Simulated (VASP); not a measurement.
Crystal: Mg2O5.

```
CELL_PARAMETERS angstrom
3.58376 0.00000 0.00000
-1.79188 3.10362 0.00000
0.00000 0.00000 7.69417
ATOMIC_POSITIONS crystal
Mg 0.00000 0.00000 0.00000
Mg 0.00000 0.00000 0.50000
O 0.50000 0.00000 0.50000
O 0.00000 0.50000 0.50000
O 0.50000 0.50000 0.50000
O 0.00000 0.00000 0.20307
O 0.00000 0.00000 0.79693
```

The cell was generated, and may not be a known phase.

* Program: VASP 6.6.1
* Task: relaxation of cell and atoms
* Functional: PBE
* Potentials or basis: VASP PAW PBE potentials, release 64 (Mg, O)
* Cutoff: 600 eV
* k mesh: 6 × 6 × 2
* Occupations: gaussian, width 0.1 eV
* Spin: collinear spin, ferromagnetic start
* Starting moments: [0.0, 0.0, 1.0, 1.0, 1.0, 1.0, 1.0] μB

At the start: pressure 49.9 GPa; volume 12.23 Å³/atom.

Where does the relaxation end?

Over 14 steps the energy falls by 872.2 meV/atom and the volume is 16.64 Å³/atom (+36.1 %); space group P6/mmm (No. 191, to 0.1 Å) before and after; moment 2.89 μB per cell.

Step by step:
| step | energy change (eV) | largest force (eV/Å) | pressure (GPa) | volume (Å³) |
| --- | --- | --- | --- | --- |
| 1 | 0.0000 | 10.5049 | 49.91 | 85.58 |
| 2 | -2.8120 | 1.9731 | -8.23 | 141.94 |
| 3 | -4.3968 | 1.9399 | 3.29 | 110.39 |
| 4 | -4.4127 | 1.8279 | 4.07 | 109.37 |
| 5 | -4.4230 | 1.6429 | 5.29 | 107.87 |
| 6 | -5.9931 | 0.2088 | -2.14 | 120.06 |
| 7 | -6.0094 | 0.0747 | -2.47 | 120.92 |
| 8 | -6.0170 | 0.2115 | -3.05 | 122.63 |
| 9 | -6.0180 | 0.0987 | -2.84 | 121.97 |
| 10 | -6.0846 | 0.6705 | 0.03 | 117.18 |
| 11 | -6.0846 | 0.6786 | 0.07 | 117.11 |
| 12 | -6.1040 | 0.0113 | 0.45 | 115.74 |
| 13 | -6.1041 | 0.0365 | 0.42 | 115.83 |
| 14 | -6.1057 | 0.0069 | 0.05 | 116.47 |

Final structure:
```xyz
7
Lattice="4.1949 0.0000 0.0000 -2.0975 3.6329 0.0000 0.0000 0.0000 7.6427" Properties=species:S:1:pos:R:3 pbc="T T T"
Mg   -2.0975    3.6329    0.0000
Mg   -2.0975    3.6329    3.8214
O     0.0000    3.6329    3.8214
O    -1.0487    1.8165    3.8214
O     1.0487    1.8165    3.8214
O     4.1949    0.0000    1.8247
O     0.0000    0.0000    5.8180
```

Caveat: the k points lie up to 0.41 Å⁻¹ apart in the final cell; the volume moved by over 15 % at a fixed basis, so the end points are rough.

The PBE cell relaxation behind this (7 atoms in its input) took 11 min of wall time on one MPI rank of Intel Xeon 6975P-C (Granite Rapids). The command was `mpirun -np 1 vasp_std > vasp.out`. The host was shared with other jobs, which can slow a run.
